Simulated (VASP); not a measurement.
GaSb:

```xyz
2
Lattice="0.0000 3.0590 3.0590 3.0590 0.0000 3.0590 3.0590 3.0590 0.0000" Properties=species:S:1:pos:R:3 pbc="T T T"
Ga    0.0000    0.0000    0.0000
Sb    1.5295    1.5295    1.5295
```

* Program: VASP 6.6.1
* Task: relaxation of cell and atoms
* Functional: PBE
* Potentials or basis: VASP PAW PBE potentials, release 64 (Ga_d, Sb)
* Cutoff: 500 eV
* k mesh: 9 × 9 × 9
* Occupations: fermi-dirac, width 0.1 eV
* Spin: no spin polarisation

At the start: pressure 2.4 GPa; volume 28.62 Å³/atom.

How do energy, volume and symmetry change on relaxing?

Over 3 steps the energy falls by 10.2 meV/atom and the volume is 30.04 Å³/atom (+4.9 %); space group F-43m (No. 216, to 0.1 Å) before and after.

The path:
| step | energy change (eV) | largest force (eV/Å) | pressure (GPa) | volume (Å³) |
| --- | --- | --- | --- | --- |
| 1 | 0.0000 | 0.0000 | 2.42 | 57.25 |
| 2 | -0.0189 | 0.0000 | -0.59 | 60.91 |
| 3 | -0.0205 | 0.0000 | -0.03 | 60.08 |

Final structure:
```xyz
2
Lattice="0.0000 3.1086 3.1086 3.1086 0.0000 3.1086 3.1086 3.1086 0.0000" Properties=species:S:1:pos:R:3 pbc="T T T"
Ga    0.0000    0.0000    0.0000
Sb    1.5543    1.5543    1.5543
```

Run time: the PBE cell relaxation behind this (2 atoms in its input) took 49 s of wall time on one MPI rank of Intel Xeon 8481C. Launch command: `mpirun -np 1 vasp_std > vasp.out`. The host was shared, so the time is rough.
